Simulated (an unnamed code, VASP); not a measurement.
# BaTiO3: VASP beside the unnamed code

Contents of INCAR:

```
SYSTEM = BaTiO3
ALGO = Normal
EDIFF = 1E-8
ENCUT = 1000
GGA = PE
GGA_COMPAT = .FALSE.
ISIF = 2
ISMEAR = -1
LASPH = .TRUE.
LCHARG = .FALSE.
LEFG = .TRUE.
LREAL = .FALSE.
LWAVE = .FALSE.
NBANDS = 28
NELM = 120
PREC = Accurate
SIGMA = 0.08
```

File KPOINTS:

```
k-points
0
G
  7 7 7
  0 0 0
```

POSCAR

```
BaTiO3
1.0
    3.9998000000      0.0199990000      0.0199990000
    0.0199990000      3.9998000000      0.0199990000
    0.0200900000      0.0200900000      4.0180000000
Ba Ti O
1 1 3
Direct
    0.0000000000      0.0000000000      0.0000000000
    0.5000000000      0.5000000000      0.4820000000
    0.5000000000      0.5000000000      0.0160000000
    0.5000000000      0.0000000000      0.5150000000
    0.0000000000      0.5000000000      0.5150000000
```

Input for the unnamed code:

```yaml
crystal:
  lattice:
    - [3.9998, 0.019999, 0.019999]
    - [0.019999, 3.9998, 0.019999]
    - [0.02009, 0.02009, 4.018]
  atoms:
    - { symbol: Ba, position: [0.0, 0.0, 0.0] }
    - { symbol: Ti, position: [0.5, 0.5, 0.482] }
    - { symbol: O, position: [0.5, 0.5, 0.016] }
    - { symbol: O, position: [0.5, 0.0, 0.515] }
    - { symbol: O, position: [0.0, 0.5, 0.515] }
kpoints:
  mp_grid: { grid: [7, 7, 7] }
scf:
  occupations: { method: fermi_dirac, width: 0.08 }
hamiltonian:
  xc: pbe
  pseudopotentials: { kind: paw }
output:
  forces: true
  stress: true
  eigenvalues: true
  efg: { contact_densities: true }
```

Change from the starting cell: equal xy, yz and zx shear strains of +1 %, PAW files.

Alike in both runs: task electric field gradients; functional PBE; k mesh 7 × 7 × 7; occupations fermi-dirac, width 0.08 eV; no spin polarisation.

```csv
,VASP,unnamed code
version,VASP 6.6.1,unnamed code
potentials or method,"VASP PAW PBE potentials, release 64 (Ba_sv, Ti_sv, O_h)","PAW with the unnamed code's default frozen-core files, scalar-relativistic"
plane-wave cutoff (eV),1000,420
valence electrons in the cell,40,40
```

The unnamed code gave:

- rms of the force components (eV/Å): 0.109
- size of Vzz on the site where it differs most (V/Å²): 12.7

Question: What did VASP give for the same quantities?

Answer: rms of the force components (eV/Å): 0.105; size of Vzz on the site where it differs most (V/Å²): 13.7.

Atom by atom the forces differ by 0.012 eV/Å (rms over components). With one functional, cell and mesh, what is left measures potentials, basis and numerics.

Spin-orbit coupling is off throughout.

Cost of the runs:

|  | VASP | unnamed code |
| --- | --- | --- |
| wall time | not given | 8.9 s |
| run on | 1 core | 2 threads |
| processor | Intel Xeon Platinum 8259CL (Skylake/Cascade Lake) | Arm Neoverse V2 |
| launch command | `mpirun -np 1 vasp_std > vasp.out` | `dft run input.yaml --threads 2 --pin off --max-ram 6144MiB --backend cpu --events-out ev --progress --plain --runs-dir out` |

Each time is that of a single run on a host shared with other jobs, which can slow it. A time includes anything else that the run computed. The unnamed code was a development build.
